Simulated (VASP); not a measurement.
Here is a VASP 6.6.1 calculation.

INCAR

```
PREC = Accurate
ENCUT = 520
EDIFF = 1E-6
ISMEAR = 0
SIGMA = 0.01
LREAL = Auto
LASPH = True
NELM = 60
ALGO = Normal
ISIF = 2
LWAVE = False
LCHARG = True
GGA = CA
LELF = True
LVHAR = True
NBANDS = 54
```

KPOINTS

```
Automatic mesh
0
Gamma
  6 6 4
```

The input POSCAR:

```
ScAl3N4
1.0
    4.8052704893     -2.7733765745     -0.0071344788
   -3.2058220830     -0.0169330400     -4.8598131143
    3.2373037387      5.6052829177     -0.0013837804
Sc Al N
2 6 8
Direct
    0.3530193937      0.0423678260      0.0039814160
    0.9434864056      0.5335500119      0.1352354371
    0.8261140986      0.0000305569      0.2563805985
    0.3394629763      0.0097065170      0.5085170186
    0.8438958140      0.0130555963      0.7460313974
    0.4125919510      0.5001538024      0.3869472425
    0.9219715615      0.5084327547      0.6270653523
    0.4242519386      0.5222593729      0.8693442351
    0.6004831849      0.5846118561      0.1493458136
    0.1481969887      0.6075403526      0.4217025749
    0.6432841923      0.6060147695      0.6476246547
    0.1434179834      0.6105380280      0.8852707061
    0.7433574353      0.0971350475      0.0242477637
    0.1988997544      0.0860935519      0.2890802788
    0.7130994268      0.1025359482      0.5253461514
    0.2164668948      0.1199740079      0.7598793592
```

Potentials or basis: VASP PAW LDA potentials, release 64 (Sc_sv, Al, N).

The run is started by

```bash
$ cat potpaw_LDA.64/Sc_sv/POTCAR potpaw_LDA.64/Al/POTCAR potpaw_LDA.64/N/POTCAR > POTCAR
$ mpirun -np 1 vasp_std > vasp.out
```

(1) Predict the pressure.

(2) Estimate the band gap on the k mesh.

(3) What does it give for the largest force?

Results:

(1) 0.8 GPa.

(2) 3.00 eV (least direct gap 3.42 eV).

(3) 0.911 eV/Å.

Caveat: the cell differs from its parent crystal (atoms moved along the polar distortion); the stress differs along the axes, from -5 to 4 GPa.

Cost: the LDA single point behind this (16 atoms in its input) took 23 min of wall time on one MPI rank of Intel Xeon (Emerald Rapids). The host was shared with other jobs, which can slow a run.
